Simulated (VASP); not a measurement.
# In3SeBr (Pm-3m) in VASP: further runs

In3SeBr is run at these levels: PBE; tasks: single point.

All numbers are computed with VASP 6.6.1; they aren't measurements. Logs are shortened: lines on timing, memory, paths and dates and some standing lists are left out, and cuts for length are marked.

## (1) The cell of the first run

The structure is cubic, space group Pm-3m (No. 221). The conventional cell has a = 5.996 Å, b = 5.996 Å, c = 5.996 Å, α = 90.00°, β = 90.00°, γ = 90.00°. Br (site symmetry m-3m) has 12 In at 4.24 Å and 8 Se at 5.19 Å within 5.6 Å. Within 3.9 Å of Se (site symmetry m-3m) lie 6 In at 3.00 Å. Within 3.9 Å of In (site symmetry 4/mmm) lie 2 Se at 3.00 Å.

## (2) Single point, PBE

The input, INCAR:

```
SYSTEM = In3SeBr
PREC     = Accurate       ! precision mode
ENCUT    = 500            ! plane-wave cutoff, eV
EDIFF    = 1E-6           ! SCF threshold, eV
ISMEAR   = 0              ! smearing method
SIGMA    = 0.05           ! smearing width, eV
LREAL    = .FALSE.        ! projectors in reciprocal space
LASPH    = .TRUE.         ! aspherical terms in the spheres
NELM     = 120            ! most SCF steps
ALGO     = Normal         ! electronic algorithm
ISIF     = 2              ! what is computed and relaxed
LWAVE    = .FALSE.        ! write WAVECAR
LCHARG   = .FALSE.        ! write CHGCAR
GGA      = PE             ! functional
NBANDS   = 34             ! bands
GGA_COMPAT= .FALSE.
```

The input, KPOINTS:

```
Automatic mesh
0
G
  4 4 4
  0 0 0
```

The input, POSCAR:

```
In3SeBr
1.0
    5.9958452117      0.0000000000      0.0000000000
    0.0000000000      5.9958452117      0.0000000000
    0.0000000000      0.0000000000      5.9958452117
Br Se In
1 1 3
Direct
    0.0000000000      0.0000000000      0.0000000000
    0.5000000000      0.5000000000      0.5000000000
    0.5000000000      0.5000000000      0.0000000000
    0.5000000000      0.0000000000      0.5000000000
    0.0000000000      0.5000000000      0.5000000000
```

Potentials or basis: VASP PAW PBE potentials, release 64 (Br, Se, In_d).

Started as:

```bash
> cat potpaw_PBE.64/Br/POTCAR potpaw_PBE.64/Se/POTCAR potpaw_PBE.64/In_d/POTCAR > POTCAR
> mpirun -np 1 vasp_std > vasp.out
```

OUTCAR:

```text
SYSTEM = In3SeBr
   PREC = Accurate
   ENCUT = 500
   EDIFF = 1E-6
   ISMEAR = 0
   LREAL = .FALSE.
   LASPH = .TRUE.
   NELM = 120
   ISIF = 2
   GGA = PE

 ion  position               nearest neighbor table
   1  0.000  0.000  0.000-
   2  0.500  0.500  0.500-   3 3.00   4 3.00   5 3.00   3 3.00   4 3.00   5 3.00
   3  0.500  0.500  0.000-   2 3.00   2 3.00
   4  0.500  0.000  0.500-   2 3.00   2 3.00
   5  0.000  0.500  0.500-   2 3.00   2 3.00

  LATTYP: Found a simple cubic cell.
 ALAT       =     5.9958452117

  Lattice vectors:

 A1 = (   5.9958452117,   0.0000000000,   0.0000000000)
 A2 = (   0.0000000000,   5.9958452117,   0.0000000000)
 A3 = (   0.0000000000,   0.0000000000,   5.9958452117)

Analysis of symmetry for initial positions (statically):
=====================================================================
 Subroutine PRICEL returns:
 Original cell was already a primitive cell.

 Routine SETGRP: Setting up the symmetry group for a
 simple cubic supercell.

 Subroutine GETGRP returns: Found 48 space group operations
 (whereof 48 operations were pure point group operations)
 out of a pool of 48 trial point group operations.

The static configuration has the point symmetry O_h .

Analysis of symmetry for dynamics (positions and initial velocities):
=====================================================================
 Subroutine PRICEL returns:
 Original cell was already a primitive cell.

 Routine SETGRP: Setting up the symmetry group for a
 simple cubic supercell.

 Subroutine GETGRP returns: Found 48 space group operations
 (whereof 48 operations were pure point group operations)
 out of a pool of 48 trial point group operations.

The dynamic configuration has the point symmetry O_h .

 Subroutine INISYM returns: Found 48 space group operations
 (whereof 48 operations are pure point group operations),
 and found     1 'primitive' translations

----------------------------------------------------------------------------------------

                                     Primitive cell

  volume of cell :     215.5516

  direct lattice vectors                    reciprocal lattice vectors
     5.995845212  0.000000000  0.000000000     0.166782157  0.000000000  0.000000000
     0.000000000  5.995845212  0.000000000     0.000000000  0.166782157  0.000000000
     0.000000000  0.000000000  5.995845212     0.000000000  0.000000000  0.166782157

  length of vectors
     5.995845212  5.995845212  5.995845212     0.166782157  0.166782157  0.166782157

  position of ions in fractional coordinates (direct lattice)
     0.000000000  0.000000000  0.000000000
     0.500000000  0.500000000  0.500000000
     0.500000000  0.500000000  0.000000000
     0.500000000  0.000000000  0.500000000
     0.000000000  0.500000000  0.500000000

  ion indices of the primitive-cell ions
   primitive index   ion index
                 1           1
                 2           2
                 3           3
                 4           4
                 5           5

----------------------------------------------------------------------------------------

 KPOINTS: Automatic mesh

Automatic generation of k-mesh.
 Grid dimensions read from file:
 generate k-points for:    4    4    4

 Generating k-lattice:

  Cartesian coordinates                     Fractional coordinates (reciprocal lattice)
     0.041695539  0.000000000  0.000000000     0.250000000  0.000000000  0.000000000
     0.000000000  0.041695539  0.000000000     0.000000000  0.250000000  0.000000000
     0.000000000  0.000000000  0.041695539     0.000000000  0.000000000  0.250000000

  Length of vectors
     0.041695539  0.041695539  0.041695539

  Shift w.r.t. Gamma in fractional coordinates (k-lattice)
     0.000000000  0.000000000  0.000000000

 Subroutine IBZKPT returns following result:
 ===========================================

 Found     10 irreducible k-points:

 Following reciprocal coordinates:
            Coordinates               Weight
  0.000000  0.000000  0.000000      1.000000
  0.250000  0.000000  0.000000      6.000000
  0.500000  0.000000  0.000000      3.000000
  0.250000  0.250000  0.000000     12.000000
  0.500000  0.250000  0.000000     12.000000
  0.500000  0.500000  0.000000      3.000000
  0.250000  0.250000  0.250000      8.000000
  0.500000  0.250000  0.250000     12.000000
  0.500000  0.500000  0.250000      6.000000
  0.500000  0.500000  0.500000      1.000000
   k-points           NKPTS =     10   k-points in BZ     NKDIM =     10   number of bands    NBANDS=     34
   number of dos      NEDOS =    301   number of ions     NIONS =      5
   total plane-waves  NPLWV = 110592
   dimension x,y,z NGX =    48 NGY =   48 NGZ =   48
   dimension x,y,z NGXF=    96 NGYF=   96 NGZF=   96
   ions per type =               1   1   3
   NGX,Y,Z   is equivalent  to a cutoff of  13.31, 13.31, 13.31 a.u.
   NGXF,Y,Z  is equivalent  to a cutoff of  26.62, 26.62, 26.62 a.u.
 SYSTEM =  In3SeBr
   PREC   = accura    normal or accurate (medium, high low for compatibility)
   ISTART =      0    job   : 0-new  1-cont  2-samecut
   ICHARG =      2    charge: 1-file 2-atom 10-const
   ISPIN  =      1    spin polarized calculation?
   LNONCOLLINEAR =      F non collinear calculations
   LSORBIT =      F    spin-orbit coupling
   LASPH  =      T    aspherical Exc in radial PAW
   ENCUT  =  500.0 eV  36.75 Ry    6.06 a.u.  10.93 10.93 10.93*2*pi/ulx,y,z
   NELM   =    120;   NELMIN=  2; NELMDL= -5     # of ELM steps
   EDIFF  = 0.1E-05   stopping-criterion for ELM
   LREAL  =      F    real-space projection
   EDIFFG = 0.1E-04   stopping-criterion for IOM
   NSW    =      0    number of steps for IOM
   IBRION =     -1    ionic relax: 0-MD 1-quasi-New 2-CG
   NFREE  =      0    steps in history (QN), initial steepest desc. (CG)
   ISIF   =      2    stress and relaxation
   ISYM   =      2    0-nonsym 1-usesym 2-fastsym
   POTIM  = 0.5000    time-step for ionic-motion
   TEBEG  =    0.0;   TEEND  =   0.0 temperature during run
   PSTRESS=    0.0 pullay stress
   NELECT =      52.0000    total number of electrons
   NUPDOWN=      -1.0000    fix difference up-down
   EMIN   =  10.00;   EMAX   =-10.00  energy-range for DOS
   EFERMI =   0.00;   METHOD = LEGACY
   ISMEAR =     0;   SIGMA  =   0.05  broadening in eV -4-tet -1-fermi 0-gaus
   EFERMI_NEDOS =   21; number of points for ismear=-14 and -15
   IALGO  =     38    algorithm
   IMIX   =      4    mixing-type and parameters
     AMIX     =   0.40;   BMIX     =  1.00
     AMIX_MAG =   1.60;   BMIX_MAG =  1.00
  volume/ion in A,a.u.               =      43.11       290.92
  Fermi-wavevector in a.u.,A,eV,Ry     =   1.019120  1.925858 14.131100  1.038607
  Thomas-Fermi vector in A             =   2.152616
   LORBIT       =      0    0 simple, 1 ext, 2 COOP (PROOUT), +10 PAW based schemes
   GGA     = PE    functional components
   LHFCALC =     F    Hartree Fock is set to
   AEXX    =    0.0000 exact exchange contribution
   IVDW    =     0    specifies the selected vdW correction
   LEPSILON=     F    determine dielectric tensor
   LRPA    =     F    only Hartree local field effects (RPA)
 non-spin polarized calculation
 Gauss-broadening in eV      SIGMA  =   0.05
  energy-cutoff  :      500.00
  volume of cell :      215.55
 maximum number of plane-waves:      5520
 NGX is ok and might be reduce to    48
   NGX = 21   NGY = 21   NGZ = 21

 number of electron      52.0000034 magnetization

 Free energy of the ion-electron system (eV)
  ---------------------------------------------------
  ext. energy  EPLUGINS =         0.00000000
  ---------------------------------------------------
  free energy    TOTEN  =       -12.99226771 eV

  energy without entropy =      -12.97995664  energy(sigma->0) =      -12.98611218

 E-fermi :   2.2501     XC(G=0):  -7.4224

 val. band max:        2.2471394679   @ k =   0.5000   0.5000   0.0000
 cond. band min:       2.3676237281   @ k =   0.5000   0.2500   0.0000
 fundamental gap:      0.1204842602
 Fermi energy:         2.2501188429

 k-point     1 :       0.0000    0.0000    0.0000
  band No.  band energies     occupation
      1     -12.7800      2.00000
      2     -12.6808      2.00000
      3     -12.6808      2.00000
      4     -12.6645      2.00000
      5     -12.6645      2.00000
      6     -12.6645      2.00000
[... 26 lines left out ...]
     33       7.2537      0.00000
     34       7.2538      0.00000

 k-point     2 :       0.2500    0.0000    0.0000
  band No.  band energies     occupation
      1     -12.7467      2.00000
      2     -12.6805      2.00000
      3     -12.6772      2.00000
      4     -12.6643      2.00000
      5     -12.6643      2.00000
      6     -12.6641      2.00000
[... 26 lines left out ...]
     33       6.8310      0.00000
     34       7.4418      0.00000

 k-point     3 :       0.5000    0.0000    0.0000
  band No.  band energies     occupation
      1     -12.7071      2.00000
      2     -12.6803      2.00000
      3     -12.6714      2.00000
      4     -12.6642      2.00000
      5     -12.6642      2.00000
      6     -12.6637      2.00000
[... 26 lines left out ...]
     33       4.6614      0.00000
     34       7.7496      0.00000
[... 186 lines left out ...]
 k-point     9 :       0.5000    0.5000    0.2500
  band No.  band energies     occupation
      1     -12.6777      2.00000
      2     -12.6730      2.00000
      3     -12.6730      2.00000
      4     -12.6720      2.00000
      5     -12.6607      2.00000
      6     -12.6583      2.00000
[... 26 lines left out ...]
     33       5.4196      0.00000
     34       6.3367      0.00000

 k-point    10 :       0.5000    0.5000    0.5000
  band No.  band energies     occupation
      1     -12.6823      2.00000
      2     -12.6735      2.00000
      3     -12.6735      2.00000
      4     -12.6735      2.00000
      5     -12.6583      2.00000
      6     -12.6583      2.00000
[... 26 lines left out ...]
     33       6.4014      0.00000
     34       6.4014      0.00000

------------------------ aborting loop because EDIFF is reached ----------------------------------------

  FORCE on cell =-STRESS in cart. coord.  units (eV):
  Direction    XX          YY          ZZ          XY          YZ          ZX
  --------------------------------------------------------------------------------------
  -------------------------------------------------------------------------------------
  Total        0.3456025      0.3456025      0.3456025      0.0000000      0.0000000      0.0000000
  in kB        2.5688351      2.5688351      2.5688351      0.0000000      0.0000000      0.0000000
  external PRESSURE =       2.5688351 kB  Pullay stress =       0.0000000 kB

 VOLUME and BASIS-vectors are now :
 -----------------------------------------------------------------------------
  energy-cutoff  :      500.00
  volume of cell :      215.55
      direct lattice vectors                 reciprocal lattice vectors
     5.995845212  0.000000000  0.000000000     0.166782157  0.000000000  0.000000000
     0.000000000  5.995845212  0.000000000     0.000000000  0.166782157  0.000000000
     0.000000000  0.000000000  5.995845212     0.000000000  0.000000000  0.166782157

 POSITION                                       TOTAL-FORCE (eV/Angst)
 -----------------------------------------------------------------------------------
      0.00000      0.00000      0.00000         0.000000      0.000000      0.000000
      2.99792      2.99792      2.99792         0.000000      0.000000      0.000000
      2.99792      2.99792      0.00000         0.000000      0.000000      0.000000
      2.99792      0.00000      2.99792         0.000000      0.000000      0.000000
      0.00000      2.99792      2.99792         0.000000      0.000000      0.000000
 -----------------------------------------------------------------------------------
    total drift:                                0.000000      0.000000     -0.000000

  FREE ENERGIE OF THE ION-ELECTRON SYSTEM (eV)
  ---------------------------------------------------
  free  energy   TOTEN  =       -12.9922677086 eV

  energy  without entropy=      -12.9799566442  energy(sigma->0) =      -12.98611218
```

Run time: 2.6 min. Hardware: 1 thread of Intel Xeon 8481C, shared host; peak memory 0.35 GiB.

What came out:

| Item | Value |
| --- | --- |
| Free energy | -12.9923 eV |
| Pressure | 0.3 GPa |
| Band gap on the k mesh | zero (bands 26 and 27 overlap by 0.02 eV) |

Caveat: spin-orbit coupling is left out, which moves the levels of the heavy elements.

## (3) Single point, PBE

This run uses another cell than the first one, of 34.38 Å³/atom.

The input, INCAR:

```
SYSTEM = In3SeBr
ALGO = Normal
EDIFF = 1E-6
ENCUT = 500
GGA = PE
GGA_COMPAT = .False.
ISIF = 2
ISMEAR = 0
LASPH = .True.
LCHARG = .False.
LREAL = .False.
LWAVE = .False.
NBANDS = 34
NELM = 120
PREC = Accurate
SIGMA = 0.05
```

The input, KPOINTS:

```
k-points
0
Gamma
  4 4 4
  0 0 0
```

Changes to POSCAR since step 2:

```diff
@@ -2,5 +2,5 @@
 1.0
-    5.9958452117      0.0000000000      0.0000000000
-    0.0000000000      5.9958452117      0.0000000000
-    0.0000000000      0.0000000000      5.9958452117
+    5.5600000000      0.0000000000      0.0000000000
+    0.0000000000      5.5600000000      0.0000000000
+    0.0000000000      0.0000000000      5.5600000000
 Br Se In
```

Potentials or basis: VASP PAW PBE potentials, release 64 (Br, Se, In_d).

Started as:

```bash
> cat potpaw_PBE.64/Br/POTCAR potpaw_PBE.64/Se/POTCAR potpaw_PBE.64/In_d/POTCAR > POTCAR
> mpirun -np 1 vasp_std > vasp.out
```

Wall time 70 s (1 thread of Intel Xeon 8481C, shared host); peak memory 0.29 GiB.

The run converged. Its results:

- Free energy: -12.7739 eV
- Pressure: 2.0 GPa
- Band gap on the k mesh: zero (bands 26 and 27 overlap by 0.16 eV)

Levels at points of the mesh, in eV from the Fermi level:
```tsv
k point	band 23	band 24	band 25	band 26	band 27	band 28	band 29	band 30
(0.00, 0.00, 0.00)	-4.04	-3.10	-3.10	-3.10	2.49	2.49	2.49	2.50
(0.50, 0.00, 0.00)	-3.18	-3.18	-2.28	-0.24	1.12	1.40	1.40	1.49
(0.50, 0.50, 0.00)	-3.15	-3.05	-1.21	0.16	0.16	0.84	0.84	2.12
(0.50, 0.50, 0.50)	-3.74	0.02	0.02	0.02	0.19	0.19	0.19	1.79
```

Caveat: spin-orbit coupling is left out, which moves the levels of the heavy elements.

The gap in the log of VASP goes by the Fermi energy; the results here count the filled bands.